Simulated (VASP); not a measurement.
# CaYNO (P4/nmm) in VASP: further runs

CaYNO is run at these levels: PBE; tasks: single point.

Everything below comes from runs of VASP 6.6.1. Logs are shortened: lines on timing, memory, paths and dates and some standing lists are left out, and cuts for length are marked.

### 1 The cell of the first run

It takes space group P4/nmm (No. 129, tetragonal). Conventional cell: a = 3.416 Å, b = 3.416 Å, c = 9.719 Å, α = 90.00°, β = 90.00°, γ = 90.00°. Within 3.2 Å of Ca (site symmetry 4mm) lie 1 N at 2.41 Å and 5 O at 2.42 Å. Within 3.2 Å of O (site symmetry 4mm) lie 1 Y at 2.41 Å and 5 Ca at 2.42 Å. Within 3.2 Å of Y (site symmetry 4mm) lie 1 O at 2.42 Å and 5 N at 2.42 to 2.47 Å. N (site symmetry 4mm) has 1 Ca at 2.42 Å and 5 Y at 2.42 to 2.47 Å within 3.2 Å.

### 2 Single point, PBE

File INCAR:

```
PREC = Accurate
ENCUT = 520
EDIFF = 1E-6
ISMEAR = 0
SIGMA = 0.03
LREAL = F
LASPH = T
NELM = 120
ALGO = Normal
ISIF = 2
LWAVE = F
LCHARG = F
GGA = PE
NBANDS = 42
GGA_COMPAT = F
```

File KPOINTS:

```
regular mesh
0
Gamma
  8 8 4
```

File POSCAR:

```
CaYNO
1.0
    3.4158421137      0.0000000000      0.0000000000
    0.0000000000      3.4158421137      0.0000000000
    0.0000000000      0.0000000000      9.7189758010
Ca O Y N
2 2 2 2
Direct
    0.0000000000      0.0000000000      0.0000000000
    0.5000000000      0.5000000000      0.2485205418
    0.5000000000      0.5000000000      0.0000000000
    0.0000000000      0.0000000000      0.2485205418
    0.0000000000      0.0000000000      0.4970035147
    0.5000000000      0.5000000000      0.7515170272
    0.5000000000      0.5000000000      0.4970035147
    0.0000000000      0.0000000000      0.7515170272
```

Potentials or basis: VASP PAW PBE potentials, release 64 (Ca_sv, O, Y_sv, N).

The run is started by

```console
$ cat potpaw_PBE.64/Ca_sv/POTCAR potpaw_PBE.64/O/POTCAR potpaw_PBE.64/Y_sv/POTCAR potpaw_PBE.64/N/POTCAR > POTCAR
$ mpirun -np 1 vasp_std > vasp.out
```

OUTCAR:

```text
PREC = Accurate
   ENCUT = 520
   EDIFF = 1E-6
   ISMEAR = 0
   LREAL = F
   LASPH = T
   NELM = 120
   ISIF = 2
   GGA = PE

 ion  position               nearest neighbor table
   1  0.000  0.000  0.000-   8 2.41   3 2.42   3 2.42   3 2.42   3 2.42   4 2.42   6 3.42   6 3.42
                             6 3.42   6 3.42
   2  0.500  0.500  0.249-   7 2.42   4 2.42   4 2.42   4 2.42   4 2.42   3 2.42   5 3.42   5 3.42
                             5 3.42   5 3.42
   3  0.500  0.500  0.000-   6 2.41   1 2.42   1 2.42   1 2.42   1 2.42   2 2.42
   4  0.000  0.000  0.249-   5 2.42   2 2.42   2 2.42   2 2.42   2 2.42   1 2.42
   5  0.000  0.000  0.497-   4 2.42   7 2.42   7 2.42   7 2.42   7 2.42   8 2.47   2 3.42   2 3.42
                             2 3.42   2 3.42   6 3.46   6 3.46   6 3.46   6 3.46
   6  0.500  0.500  0.752-   3 2.41   8 2.42   8 2.42   8 2.42   8 2.42   7 2.47   1 3.42   1 3.42
                             1 3.42   1 3.42   5 3.46   5 3.46   5 3.46   5 3.46
   7  0.500  0.500  0.497-   2 2.42   5 2.42   5 2.42   5 2.42   5 2.42   6 2.47
   8  0.000  0.000  0.752-   1 2.41   6 2.42   6 2.42   6 2.42   6 2.42   5 2.47

  LATTYP: Found a simple tetragonal cell.
 ALAT       =     3.4158421137
 C/A-ratio  =     2.8452649383

  Lattice vectors:

 A1 = (   3.4158421137,   0.0000000000,   0.0000000000)
 A2 = (   0.0000000000,   3.4158421137,   0.0000000000)
 A3 = (   0.0000000000,   0.0000000000,   9.7189758010)

Analysis of symmetry for initial positions (statically):
=====================================================================
 Subroutine PRICEL returns:
 Original cell was already a primitive cell.

 Routine SETGRP: Setting up the symmetry group for a
 simple tetragonal supercell.

 Subroutine GETGRP returns: Found 16 space group operations
 (whereof  8 operations were pure point group operations)
 out of a pool of 16 trial point group operations.

The static configuration has the point symmetry C_4v.
 The point group associated with its full space group is D_4h.

Analysis of symmetry for dynamics (positions and initial velocities):
=====================================================================
 Subroutine PRICEL returns:
 Original cell was already a primitive cell.

 Routine SETGRP: Setting up the symmetry group for a
 simple tetragonal supercell.

 Subroutine GETGRP returns: Found 16 space group operations
 (whereof  8 operations were pure point group operations)
 out of a pool of 16 trial point group operations.

The dynamic configuration has the point symmetry C_4v.
 The point group associated with its full space group is D_4h.

 Subroutine INISYM returns: Found 16 space group operations
 (whereof  8 operations are pure point group operations),
 and found     1 'primitive' translations

----------------------------------------------------------------------------------------

                                     Primitive cell

  volume of cell :     113.4008

  direct lattice vectors                    reciprocal lattice vectors
     3.415842114  0.000000000  0.000000000     0.292753578  0.000000000  0.000000000
     0.000000000  3.415842114  0.000000000     0.000000000  0.292753578  0.000000000
     0.000000000  0.000000000  9.718975801     0.000000000  0.000000000  0.102891500

  length of vectors
     3.415842114  3.415842114  9.718975801     0.292753578  0.292753578  0.102891500

  position of ions in fractional coordinates (direct lattice)
     0.000000000  0.000000000  0.000000000
     0.500000000  0.500000000  0.248520542
     0.500000000  0.500000000  0.000000000
     0.000000000  0.000000000  0.248520542
     0.000000000  0.000000000  0.497003515
     0.500000000  0.500000000  0.751517027
     0.500000000  0.500000000  0.497003515
     0.000000000  0.000000000  0.751517027

  ion indices of the primitive-cell ions
   primitive index   ion index
                 1           1
                 2           2
                 3           3
                 4           4
                 5           5
                 6           6
                 7           7
                 8           8

----------------------------------------------------------------------------------------

 KPOINTS: regular mesh

Automatic generation of k-mesh.
 Grid dimensions read from file:
 generate k-points for:    8    8    4

 Generating k-lattice:

  Cartesian coordinates                     Fractional coordinates (reciprocal lattice)
     0.036594197  0.000000000  0.000000000     0.125000000  0.000000000  0.000000000
     0.000000000  0.036594197  0.000000000     0.000000000  0.125000000  0.000000000
     0.000000000  0.000000000  0.025722875     0.000000000  0.000000000  0.250000000

  Length of vectors
     0.036594197  0.036594197  0.025722875

  Shift w.r.t. Gamma in fractional coordinates (k-lattice)
     0.000000000  0.000000000  0.000000000

 Subroutine IBZKPT returns following result:
 ===========================================

 Found     45 irreducible k-points:

 Following reciprocal coordinates:
            Coordinates               Weight
  0.000000  0.000000  0.000000      1.000000
  0.125000  0.000000  0.000000      4.000000
  0.250000  0.000000  0.000000      4.000000
  0.375000  0.000000  0.000000      4.000000
  0.500000  0.000000  0.000000      2.000000
  0.125000  0.125000  0.000000      4.000000
[... 16 lines left out ...]
  0.375000  0.125000  0.250000     16.000000
  0.500000  0.125000  0.250000      8.000000
 [... further k-points ...]
   k-points           NKPTS =     45   k-points in BZ     NKDIM =     45   number of bands    NBANDS=     42
   number of dos      NEDOS =    301   number of ions     NIONS =      8
   total plane-waves  NPLWV =  56448
   dimension x,y,z NGX =    28 NGY =   28 NGZ =   72
   dimension x,y,z NGXF=    56 NGYF=   56 NGZF=  144
   ions per type =               2   2   2   2
   NGX,Y,Z   is equivalent  to a cutoff of  13.63, 13.63, 12.32 a.u.
   NGXF,Y,Z  is equivalent  to a cutoff of  27.25, 27.25, 24.63 a.u.
 SYSTEM =  unknown system
   PREC   = accura    normal or accurate (medium, high low for compatibility)
   ISTART =      0    job   : 0-new  1-cont  2-samecut
   ICHARG =      2    charge: 1-file 2-atom 10-const
   ISPIN  =      1    spin polarized calculation?
   LNONCOLLINEAR =      F non collinear calculations
   LSORBIT =      F    spin-orbit coupling
   LASPH  =      T    aspherical Exc in radial PAW
   ENCUT  =  520.0 eV  38.22 Ry    6.18 a.u.   6.35  6.35 18.07*2*pi/ulx,y,z
   NELM   =    120;   NELMIN=  2; NELMDL= -5     # of ELM steps
   EDIFF  = 0.1E-05   stopping-criterion for ELM
   LREAL  =      F    real-space projection
   EDIFFG = 0.1E-04   stopping-criterion for IOM
   NSW    =      0    number of steps for IOM
   IBRION =     -1    ionic relax: 0-MD 1-quasi-New 2-CG
   NFREE  =      0    steps in history (QN), initial steepest desc. (CG)
   ISIF   =      2    stress and relaxation
   ISYM   =      2    0-nonsym 1-usesym 2-fastsym
   POTIM  = 0.5000    time-step for ionic-motion
   TEBEG  =    0.0;   TEEND  =   0.0 temperature during run
   PSTRESS=    0.0 pullay stress
   NELECT =      64.0000    total number of electrons
   NUPDOWN=      -1.0000    fix difference up-down
   EMIN   =  10.00;   EMAX   =-10.00  energy-range for DOS
   EFERMI =   0.00;   METHOD = LEGACY
   ISMEAR =     0;   SIGMA  =   0.03  broadening in eV -4-tet -1-fermi 0-gaus
   EFERMI_NEDOS =   21; number of points for ismear=-14 and -15
   IALGO  =     38    algorithm
   IMIX   =      4    mixing-type and parameters
     AMIX     =   0.40;   BMIX     =  1.00
     AMIX_MAG =   1.60;   BMIX_MAG =  1.00
  volume/ion in A,a.u.               =      14.18        95.66
  Fermi-wavevector in a.u.,A,eV,Ry     =   1.352891  2.556593 24.902933  1.830314
  Thomas-Fermi vector in A             =   2.480192
   LORBIT       =      0    0 simple, 1 ext, 2 COOP (PROOUT), +10 PAW based schemes
   GGA     = PE    functional components
   LHFCALC =     F    Hartree Fock is set to
   AEXX    =    0.0000 exact exchange contribution
   IVDW    =     0    specifies the selected vdW correction
   LEPSILON=     F    determine dielectric tensor
   LRPA    =     F    only Hartree local field effects (RPA)
 non-spin polarized calculation
 Gauss-broadening in eV      SIGMA  =   0.03
  energy-cutoff  :      520.00
  volume of cell :      113.40
 maximum number of plane-waves:      3084
 NGX is ok and might be reduce to    28
   NGX = 13   NGY = 13   NGZ = 37

 number of electron      63.9999986 magnetization

 Free energy of the ion-electron system (eV)
  ---------------------------------------------------
  ext. energy  EPLUGINS =         0.00000000
  ---------------------------------------------------
  free energy    TOTEN  =       -61.84495103 eV

  energy without entropy =      -61.84495103  energy(sigma->0) =      -61.84495103

 E-fermi :   4.3258     XC(G=0): -10.8930

 val. band max:        4.1154512298   @ k =   0.0000   0.0000   0.0000
 cond. band min:       4.7540387190   @ k =   0.0000   0.0000   0.0000
 fundamental gap:      0.6385874891
 Fermi energy:         4.3257635736

 k-point     1 :       0.0000    0.0000    0.0000
  band No.  band energies     occupation
      1     -36.6862      2.00000
      2     -36.6085      2.00000
      3     -35.0788      2.00000
      4     -35.0151      2.00000
      5     -17.1557      2.00000
      6     -16.8177      2.00000
[... 34 lines left out ...]
     41       9.6455      0.00000
     42       9.7005      0.00000

 k-point     2 :       0.1250    0.0000    0.0000
  band No.  band energies     occupation
      1     -36.6763      2.00000
      2     -36.6045      2.00000
      3     -35.0716      2.00000
      4     -35.0127      2.00000
      5     -17.1515      2.00000
      6     -16.8951      2.00000
[... 34 lines left out ...]
     41       9.9946      0.00000
     42      10.2038      0.00000

 k-point     3 :       0.2500    0.0000    0.0000
  band No.  band energies     occupation
      1     -36.6512      2.00000
      2     -36.5960      2.00000
      3     -35.0532      2.00000
      4     -35.0080      2.00000
      5     -17.1884      2.00000
      6     -17.1011      2.00000
[... 34 lines left out ...]
     41      10.1772      0.00000
     42      10.4218      0.00000

 k-point     4 :       0.3750    0.0000    0.0000
  band No.  band energies     occupation
      1     -36.6218      2.00000
      2     -36.5918      2.00000
      3     -35.0312      2.00000
      4     -35.0067      2.00000
      5     -17.3173      2.00000
      6     -17.3081      2.00000
[... 844 lines left out ...]
     41       9.6969      0.00000
     42      10.0584      0.00000

 k-point    23 :       0.3750    0.1250    0.2500
  band No.  band energies     occupation
      1     -36.6142      2.00000
      2     -36.5864      2.00000
      3     -35.0258      2.00000
      4     -35.0031      2.00000
      5     -17.2677      2.00000
      6     -17.2458      2.00000
[... 34 lines left out ...]
     41      10.1666      0.00000
     42      10.3504      0.00000

 k-point    24 :       0.5000    0.1250    0.2500
  band No.  band energies     occupation
      1     -36.5934      2.00000
      2     -36.5934      2.00000
      3     -35.0097      2.00000
      4     -35.0097      2.00000
      5     -17.3280      2.00000
      6     -17.3280      2.00000
[... 34 lines left out ...]
     41      10.7542      0.00000
     42      10.8059      0.00000

 [... further k-points ...]

------------------------ aborting loop because EDIFF is reached ----------------------------------------

  FORCE on cell =-STRESS in cart. coord.  units (eV):
  Direction    XX          YY          ZZ          XY          YZ          ZX
  --------------------------------------------------------------------------------------
  -------------------------------------------------------------------------------------
  Total        2.4501435      2.4501435      1.5831487      0.0000000      0.0000000      0.0000000
  in kB       34.6167288     34.6167288     22.3674364      0.0000000      0.0000000      0.0000000
  external PRESSURE =      30.5336313 kB  Pullay stress =       0.0000000 kB

 VOLUME and BASIS-vectors are now :
 -----------------------------------------------------------------------------
  energy-cutoff  :      520.00
  volume of cell :      113.40
      direct lattice vectors                 reciprocal lattice vectors
     3.415842114  0.000000000  0.000000000     0.292753578  0.000000000  0.000000000
     0.000000000  3.415842114  0.000000000     0.000000000  0.292753578  0.000000000
     0.000000000  0.000000000  9.718975801     0.000000000  0.000000000  0.102891500

 POSITION                                       TOTAL-FORCE (eV/Angst)
 -----------------------------------------------------------------------------------
      0.00000      0.00000      0.00000         0.000000     -0.000000      0.293260
      1.70792      1.70792      2.41537         0.000000      0.000000     -0.293260
      1.70792      1.70792      0.00000        -0.000000     -0.000000     -0.197792
      0.00000      0.00000      2.41537         0.000000      0.000000      0.197792
      0.00000      0.00000      4.83037         0.000000     -0.000000      0.068679
      1.70792      1.70792      7.30398        -0.000000      0.000000     -0.068679
      1.70792      1.70792      4.83037         0.000000      0.000000      0.424525
      0.00000      0.00000      7.30398         0.000000     -0.000000     -0.424525
 -----------------------------------------------------------------------------------
    total drift:                                0.000000      0.000000      0.000038

  FREE ENERGIE OF THE ION-ELECTRON SYSTEM (eV)
  ---------------------------------------------------
  free  energy   TOTEN  =       -61.8449510336 eV

  energy  without entropy=      -61.8449510336  energy(sigma->0) =      -61.84495103
```

It took 5.9 min on 1 thread of Intel Xeon 8259CL, shared host; peak memory 0.38 GiB.

Results:

```
Free energy            : -61.8450 eV
Pressure               : 3.1 GPa
Largest force          : 0.425 eV/Å
Band gap on the k mesh : 0.64 eV
```

Forces on the atoms (eV/Å):
```
Ca   0.000  0.000  0.293
Ca   0.000  0.000 -0.293
O    0.000  0.000 -0.198
O    0.000  0.000  0.198
Y    0.000  0.000  0.069
Y    0.000  0.000 -0.069
N    0.000  0.000  0.425
N    0.000  0.000 -0.425
```

Caveat: the cell stands under pressure; semilocal functionals underestimate gaps, and a narrow one can read as zero. A k mesh can miss the band edges.

### 3 Single point, PBE

This run uses another cell than the first one, of 14.30 Å³/atom.

File INCAR:

```
ALGO = Normal ; EDIFF = 1E-6
ENCUT = 520 ; GGA = PE
GGA_COMPAT = F ; ISIF = 2
ISMEAR = 0 ; LASPH = T
LCHARG = F ; LREAL = F
LWAVE = F ; NBANDS = 42
NELM = 120 ; PREC = Accurate
SIGMA = 0.03
```

File KPOINTS:

```
k-points
0
Gamma
  8 8 4
```

File POSCAR:

```
CaYNO
1.0
    3.4158421137      0.0000000000      0.0000000000
    0.0000000000      3.4158421137      0.0000000000
    0.0000000000      0.0000000000      9.8074289720
Ca O Y N
2 2 2 2
Direct
    0.0000000000      0.0000000000      0.0007156083
    0.5000000000      0.5000000000      0.2478049336
    0.5000000000      0.5000000000     -0.0014187935
    0.0000000000      0.0000000000      0.2499393353
    0.0000000000      0.0000000000      0.4993116383
    0.5000000000      0.5000000000      0.7492089035
    0.5000000000      0.5000000000      0.5017614348
    0.0000000000      0.0000000000      0.7467591070
```

Potentials or basis: VASP PAW PBE potentials, release 64 (Ca_sv, O, Y_sv, N).

The run is started by

```console
$ cat potpaw_PBE.64/Ca_sv/POTCAR potpaw_PBE.64/O/POTCAR potpaw_PBE.64/Y_sv/POTCAR potpaw_PBE.64/N/POTCAR > POTCAR
$ mpirun -np 1 vasp_std > vasp.out
```

Run time: 5.8 min. Hardware: 1 thread of Intel Xeon 8259CL, shared host; peak memory 0.39 GiB.

The run converged. Its results:

* Free energy: -61.8799 eV
* Pressure: 2.0 GPa
* Largest force: 0.021 eV/Å
* Band gap on the k mesh: 0.62 eV

Forces in eV/Å, atoms in the order of the input:
```
Ca   0.000  0.000 -0.003
Ca   0.000  0.000  0.003
O    0.000  0.000 -0.021
O    0.000  0.000  0.021
Y    0.000  0.000  0.011
Y    0.000  0.000 -0.011
N    0.000  0.000  0.019
N    0.000  0.000 -0.019
```

Stress tensor (GPa, compression positive):
```
2.93 0.00 0.00
0.00 2.93 0.00
0.00 0.00 0.12
```

Levels at points of the mesh, in eV from the valence-band top:
```tsv
k point	band 29	band 30	band 31	band 32	band 33	band 34	band 35	band 36
(0.00, 0.00, 0.00)	-0.26	-0.26	0.00	0.00	0.62	1.86	2.47	3.13
(0.50, 0.00, 0.00)	-2.05	-2.05	-1.74	-1.74	4.51	4.51	5.20	5.20
(0.50, 0.50, 0.00)	-0.91	-0.91	-0.61	-0.61	0.94	0.94	4.08	4.08
(0.00, 0.00, 0.50)	-0.25	-0.25	-0.02	-0.02	0.66	1.60	2.92	3.67
(0.50, 0.00, 0.50)	-2.06	-2.06	-1.81	-1.81	4.73	4.73	4.96	4.96
(0.50, 0.50, 0.50)	-1.14	-1.14	-0.76	-0.76	1.58	1.58	2.51	2.51
```

Caveat: semilocal functionals underestimate gaps, and a narrow one can read as zero.
